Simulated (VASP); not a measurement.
# C (P6_3/mmc) in VASP: notebook

Runs on C. Level: r2SCAN. Tasks: single point.

Everything below comes from runs of VASP 6.6.1. Logs are shortened: lines on timing, memory, paths and dates and some standing lists are left out, and cuts for length are marked.

## Step 1: The cell of the first run

Symmetry: P6_3/mmc, No. 194, hexagonal system. The conventional cell has a = 2.456 Å, b = 2.456 Å, c = 7.069 Å, α = 90.00°, β = 90.00°, γ = 120.00°. C (site symmetry -6m2) has 3 C at 1.42 Å within 1.9 Å. Within 1.9 Å of C (site symmetry -6m2) lie 3 C at 1.42 Å.

## Step 2: Single point, r2SCAN

The input, POSCAR:

```
C
1.0
    2.4557306046      0.0000000000      0.0000000000
   -1.2278653023      2.1267250884      0.0000000000
    0.0000000000      0.0000000000      7.0693220740
C
4
Direct
    0.0000000000      0.0000000000      0.0024974159
    0.0000000000      0.0000000000      0.5024974159
    0.3333333333      0.6666666667      0.0025025841
    0.6666666667      0.3333333333      0.5025025841
```

The input, INCAR.step1:

```
PREC     = Accurate       # precision mode
ENCUT    = 660            # plane-wave cutoff, eV
ISMEAR   = 0              # smearing method
SIGMA    = 0.01           # smearing width, eV
LREAL    = F              # projectors in reciprocal space
LASPH    = T              # aspherical terms in the spheres
NELM     = 120            # most SCF steps
NBANDS   = 16             # bands
GGA      = PE             # functional
ALGO     = Normal         # electronic algorithm
EDIFF    = 1E-5           # SCF threshold, eV
LWAVE    = T              # write WAVECAR
LCHARG   = F              # write CHGCAR
GGA_COMPAT= F
```

The input, INCAR.step2:

```
PREC     = Accurate       # precision mode
ENCUT    = 660            # plane-wave cutoff, eV
EDIFF    = 1E-6           # SCF threshold, eV
ISMEAR   = 0              # smearing method
SIGMA    = 0.01           # smearing width, eV
LREAL    = F              # projectors in reciprocal space
LASPH    = T              # aspherical terms in the spheres
NELM     = 120            # most SCF steps
ALGO     = Normal         # electronic algorithm
ISIF     = 2              # what is computed and relaxed
LWAVE    = F              # write WAVECAR
LCHARG   = T              # write CHGCAR
METAGGA  = R2SCAN         # meta-GGA
LMIXTAU  = T            
LELF     = T              # ELF
LVHAR    = T            
NBANDS   = 16             # bands
ISTART   = 1            
GGA_COMPAT= F
```

The input, KPOINTS:

```
regular mesh
0
Gamma
  10 10 4
```

Potentials or basis: VASP PAW PBE potentials, release 64 (C).

The run is started by

```
> cat potpaw_PBE.64/C/POTCAR > POTCAR
> cp INCAR.step1 INCAR
> mpirun -np 1 vasp_std > vasp.out
> cp INCAR.step2 INCAR
> mpirun -np 1 vasp_std > vasp.out
```

OUTCAR:

```text
PREC = Accurate
   ENCUT = 660
   EDIFF = 1E-6
   ISMEAR = 0
   LREAL = F
   LASPH = T
   NELM = 120
   ISIF = 2
   METAGGA = R2SCAN
   ISTART = 1

 ion  position               nearest neighbor table
   1  0.000  0.000  0.002-   3 1.42   3 1.42   3 1.42
   2  0.000  0.000  0.502-   4 1.42   4 1.42   4 1.42
   3  0.333  0.667  0.003-   1 1.42   1 1.42   1 1.42
   4  0.667  0.333  0.503-   2 1.42   2 1.42   2 1.42

  LATTYP: Found a hexagonal cell.
 ALAT       =     2.4557306046
 C/A-ratio  =     2.8787042279

  Lattice vectors:

 A1 = (   2.4557306046,   0.0000000000,   0.0000000000)
 A2 = (  -1.2278653023,   2.1267250884,   0.0000000000)
 A3 = (   0.0000000000,   0.0000000000,   7.0693220740)

Analysis of symmetry for initial positions (statically):
=====================================================================
 Subroutine PRICEL returns:
 Original cell was already a primitive cell.

 Routine SETGRP: Setting up the symmetry group for a
 hexagonal supercell.

 Subroutine GETGRP returns: Found 12 space group operations
 (whereof  6 operations were pure point group operations)
 out of a pool of 24 trial point group operations.

The static configuration has the point symmetry C_3v.
 The point group associated with its full space group is C_6v.

Analysis of symmetry for dynamics (positions and initial velocities):
=====================================================================
 Subroutine PRICEL returns:
 Original cell was already a primitive cell.

 Routine SETGRP: Setting up the symmetry group for a
 hexagonal supercell.

 Subroutine GETGRP returns: Found 12 space group operations
 (whereof  6 operations were pure point group operations)
 out of a pool of 24 trial point group operations.

The dynamic configuration has the point symmetry C_3v.
 The point group associated with its full space group is C_6v.

 Subroutine INISYM returns: Found 12 space group operations
 (whereof  6 operations are pure point group operations),
 and found     1 'primitive' translations

----------------------------------------------------------------------------------------

                                     Primitive cell

  volume of cell :      36.9207

  direct lattice vectors                    reciprocal lattice vectors
     2.455730605  0.000000000  0.000000000     0.407210790  0.235103259  0.000000000
    -1.227865302  2.126725088  0.000000000     0.000000000  0.470206519  0.000000000
     0.000000000  0.000000000  7.069322074     0.000000000  0.000000000  0.141456280

  length of vectors
     2.455730605  2.455730605  7.069322074     0.470206519  0.470206519  0.141456280

  position of ions in fractional coordinates (direct lattice)
     0.000000000  0.000000000  0.002497416
     0.000000000  0.000000000  0.502497416
     0.333333333  0.666666667  0.002502584
     0.666666667  0.333333333  0.502502584

  ion indices of the primitive-cell ions
   primitive index   ion index
                 1           1
                 2           2
                 3           3
                 4           4

----------------------------------------------------------------------------------------

 KPOINTS: regular mesh

Automatic generation of k-mesh.
 Grid dimensions read from file:
 generate k-points for:   10   10    4

 Generating k-lattice:

  Cartesian coordinates                     Fractional coordinates (reciprocal lattice)
     0.040721079  0.023510326  0.000000000     0.100000000  0.000000000  0.000000000
     0.000000000  0.047020652  0.000000000     0.000000000  0.100000000  0.000000000
     0.000000000  0.000000000  0.035364070     0.000000000  0.000000000  0.250000000

  Length of vectors
     0.047020652  0.047020652  0.035364070

  Shift w.r.t. Gamma in fractional coordinates (k-lattice)
     0.000000000  0.000000000  0.000000000

 Subroutine IBZKPT returns following result:
 ===========================================

 Found     42 irreducible k-points:

 Following reciprocal coordinates:
            Coordinates               Weight
  0.000000  0.000000  0.000000      1.000000
  0.100000 -0.000000  0.000000      6.000000
  0.200000 -0.000000  0.000000      6.000000
  0.300000  0.000000  0.000000      6.000000
  0.400000 -0.000000  0.000000      6.000000
  0.500000 -0.000000  0.000000      3.000000
[... 16 lines left out ...]
  0.300000  0.100000  0.250000     24.000000
  0.400000  0.100000  0.250000     24.000000
 [... further k-points ...]
   k-points           NKPTS =     42   k-points in BZ     NKDIM =     42   number of bands    NBANDS=     16
   number of dos      NEDOS =    301   number of ions     NIONS =      4
   total plane-waves  NPLWV =  34560
   dimension x,y,z NGX =    24 NGY =   24 NGZ =   60
   dimension x,y,z NGXF=    48 NGYF=   48 NGZF=  120
   ions per type =               4
   NGX,Y,Z   is equivalent  to a cutoff of  16.25, 16.25, 14.11 a.u.
   NGXF,Y,Z  is equivalent  to a cutoff of  32.49, 32.49, 28.22 a.u.
 SYSTEM =  unknown system
   PREC   = accura    normal or accurate (medium, high low for compatibility)
   ISTART =      1    job   : 0-new  1-cont  2-samecut
   ICHARG =      0    charge: 1-file 2-atom 10-const
   ISPIN  =      1    spin polarized calculation?
   LNONCOLLINEAR =      F non collinear calculations
   LSORBIT =      F    spin-orbit coupling
   LASPH  =      T    aspherical Exc in radial PAW
   ENCUT  =  660.0 eV  48.51 Ry    6.96 a.u.   5.14  5.14 14.81*2*pi/ulx,y,z
   NELM   =    120;   NELMIN=  2; NELMDL=  0     # of ELM steps
   EDIFF  = 0.1E-05   stopping-criterion for ELM
   LREAL  =      F    real-space projection
   EDIFFG = 0.1E-04   stopping-criterion for IOM
   NSW    =      0    number of steps for IOM
   IBRION =     -1    ionic relax: 0-MD 1-quasi-New 2-CG
   NFREE  =      0    steps in history (QN), initial steepest desc. (CG)
   ISIF   =      2    stress and relaxation
   ISYM   =      2    0-nonsym 1-usesym 2-fastsym
   POTIM  = 0.5000    time-step for ionic-motion
   TEBEG  =    0.0;   TEEND  =   0.0 temperature during run
   PSTRESS=    0.0 pullay stress
   NELECT =      16.0000    total number of electrons
   NUPDOWN=      -1.0000    fix difference up-down
   EMIN   =  10.00;   EMAX   =-10.00  energy-range for DOS
   EFERMI =   0.00;   METHOD = LEGACY
   ISMEAR =     0;   SIGMA  =   0.01  broadening in eV -4-tet -1-fermi 0-gaus
   EFERMI_NEDOS =   21; number of points for ismear=-14 and -15
   IALGO  =     38    algorithm
   IMIX   =      4    mixing-type and parameters
     AMIX     =   0.40;   BMIX     =  1.00
     AMIX_MAG =   1.60;   BMIX_MAG =  1.00
  volume/ion in A,a.u.               =       9.23        62.29
  Fermi-wavevector in a.u.,A,eV,Ry     =   1.238868  2.341120 20.882124  1.534793
  Thomas-Fermi vector in A             =   2.373375
   LORBIT       =      0    0 simple, 1 ext, 2 COOP (PROOUT), +10 PAW based schemes
   METAGGA = R2SCAN    functional components
   LHFCALC =     F    Hartree Fock is set to
   AEXX    =    0.0000 exact exchange contribution
   IVDW    =     0    specifies the selected vdW correction
   LEPSILON=     F    determine dielectric tensor
   LRPA    =     F    only Hartree local field effects (RPA)
 non-spin polarized calculation
 Gauss-broadening in eV      SIGMA  =   0.01
  energy-cutoff  :      660.00
  volume of cell :       36.92
 maximum number of plane-waves:      1440
 NGX is ok and might be reduce to    24

 number of electron      15.9999999 magnetization

 Free energy of the ion-electron system (eV)
  ---------------------------------------------------
  ext. energy  EPLUGINS =         0.00000000
  ---------------------------------------------------
  free energy    TOTEN  =       -39.78729581 eV

  energy without entropy =      -39.78729581  energy(sigma->0) =      -39.78729581

 E-fermi :   3.5938     XC(G=0): -10.7700

 val. band max:        3.5459673068   @ k =   0.3000   0.3000   0.0000
 cond. band min:       5.0923954258   @ k =   0.3000   0.3000   0.0000
 fundamental gap:      1.5464281190
 Fermi energy:         3.5938002118

 k-point     1 :       0.0000    0.0000    0.0000
  band No.  band energies     occupation
      1     -16.6985      2.00000
      2     -16.5034      2.00000
      3      -4.6074      2.00000
      4      -3.0725      2.00000
      5       1.0252      2.00000
      6       1.0252      2.00000
[... 8 lines left out ...]
     15      16.6888      0.00000
     16      16.8410      0.00000

 k-point     2 :       0.1000   -0.0000    0.0000
  band No.  band energies     occupation
      1     -16.4459      2.00000
      2     -16.2537      2.00000
      3      -4.3022      2.00000
      4      -2.7811      2.00000
      5       0.0254      2.00000
      6       0.0496      2.00000
[... 8 lines left out ...]
     15      15.7620      0.00000
     16      15.9638      0.00000

 k-point     3 :       0.2000   -0.0000    0.0000
  band No.  band energies     occupation
      1     -15.6925      2.00000
      2     -15.5087      2.00000
      3      -3.3959      2.00000
      4      -2.3336      2.00000
      5      -2.2847      2.00000
      6      -1.9209      2.00000
[... 8 lines left out ...]
     15      16.7133      0.00000
     16      16.7448      0.00000

 k-point     4 :       0.3000    0.0000    0.0000
  band No.  band energies     occupation
      1     -14.4526      2.00000
      2     -14.2826      2.00000
      3      -5.1473      2.00000
      4      -5.0710      2.00000
      5      -1.9288      2.00000
      6      -1.6391      2.00000
[... 8 lines left out ...]
     15      20.2473      0.00000
     16      20.2765      0.00000

 k-point     5 :       0.4000   -0.0000    0.0000
  band No.  band energies     occupation
      1     -12.7646      2.00000
      2     -12.6150      2.00000
      3      -7.9048      2.00000
      4      -7.8037      2.00000
      5      -2.3534      2.00000
      6      -2.3203      2.00000
[... 8 lines left out ...]
     15      18.5917      0.00000
     16      20.9845      0.00000

 k-point     6 :       0.5000   -0.0000    0.0000
  band No.  band energies     occupation
      1     -11.1119      2.00000
      2     -11.0396      2.00000
      3      -9.8691      2.00000
      4      -9.8141      2.00000
      5      -2.6019      2.00000
      6      -2.5683      2.00000
[... 8 lines left out ...]
     15      18.8032      0.00000
     16      19.7782      0.00000
[... 267 lines left out ...]
 k-point    21 :       0.1000    0.1000    0.2500
  band No.  band energies     occupation
      1     -15.9166      2.00000
      2     -15.7847      2.00000
      3      -3.5057      2.00000
      4      -2.4587      2.00000
      5      -1.4278      2.00000
      6      -1.4117      2.00000
[... 8 lines left out ...]
     15      15.0971      0.00000
     16      15.1340      0.00000

 k-point    22 :       0.2000    0.1000    0.2500
  band No.  band energies     occupation
      1     -14.9212      2.00000
      2     -14.7973      2.00000
      3      -3.7590      2.00000
      4      -3.7213      2.00000
      5      -2.3229      2.00000
      6      -1.8336      2.00000
[... 8 lines left out ...]
     15      17.0762      0.00000
     16      17.2195      0.00000

 k-point    23 :       0.3000    0.1000    0.2500
  band No.  band energies     occupation
      1     -13.4568      2.00000
      2     -13.3445      2.00000
      3      -6.4505      2.00000
      4      -6.3902      2.00000
      5      -2.8164      2.00000
      6      -2.7864      2.00000
[... 8 lines left out ...]
     15      19.1058      0.00000
     16      19.9415      0.00000

 k-point    24 :       0.4000    0.1000    0.2500
  band No.  band energies     occupation
      1     -11.6145      2.00000
      2     -11.5225      2.00000
      3      -8.9794      2.00000
      4      -8.9071      2.00000
      5      -3.3261      2.00000
      6      -3.2938      2.00000
[... 8 lines left out ...]
     15      17.9070      0.00000
     16      19.0911      0.00000

 [... further k-points ...]
[... 5 lines left out ...]
  --------------------------------------------------------------------------------------
  -------------------------------------------------------------------------------------
  Total        0.0648844      0.0648844     -0.1016138      0.0000000      0.0000000     -0.0000000
  in kB        2.8156672      2.8156672     -4.4095413      0.0000000      0.0000000     -0.0000000
  external PRESSURE =       0.4072644 kB  Pullay stress =       0.0000000 kB

 VOLUME and BASIS-vectors are now :
 -----------------------------------------------------------------------------
  energy-cutoff  :      660.00
  volume of cell :       36.92
      direct lattice vectors                 reciprocal lattice vectors
     2.455730605  0.000000000  0.000000000     0.407210790  0.235103259  0.000000000
    -1.227865302  2.126725088  0.000000000     0.000000000  0.470206519  0.000000000
     0.000000000  0.000000000  7.069322074     0.000000000  0.000000000  0.141456280

 POSITION                                       TOTAL-FORCE (eV/Angst)
 -----------------------------------------------------------------------------------
      0.00000      0.00000      0.01766         0.000000      0.000000      0.000204
      0.00000      0.00000      3.55232         0.000000     -0.000000      0.000204
     -0.00000      1.41782      0.01769        -0.000000      0.000000     -0.000204
      1.22787      0.70891      3.55235         0.000000      0.000000     -0.000204
 -----------------------------------------------------------------------------------
    total drift:                                0.000000      0.000000     -0.002458

  FREE ENERGIE OF THE ION-ELECTRON SYSTEM (eV)
  ---------------------------------------------------
  free  energy   TOTEN  =       -39.7872958081 eV

  energy  without entropy=      -39.7872958081  energy(sigma->0) =      -39.78729581
```

It took 1.8 min on 1 thread of Intel Xeon 8481C, shared host; peak memory 0.19 GiB.

What came out:

```yaml
Free_energy: -39.7873 eV
Pressure: 0.0 GPa
```

Caveat: the PAW data sets were made with another functional, which shifts forces and pressure a little.

[end of part 1 of 2]
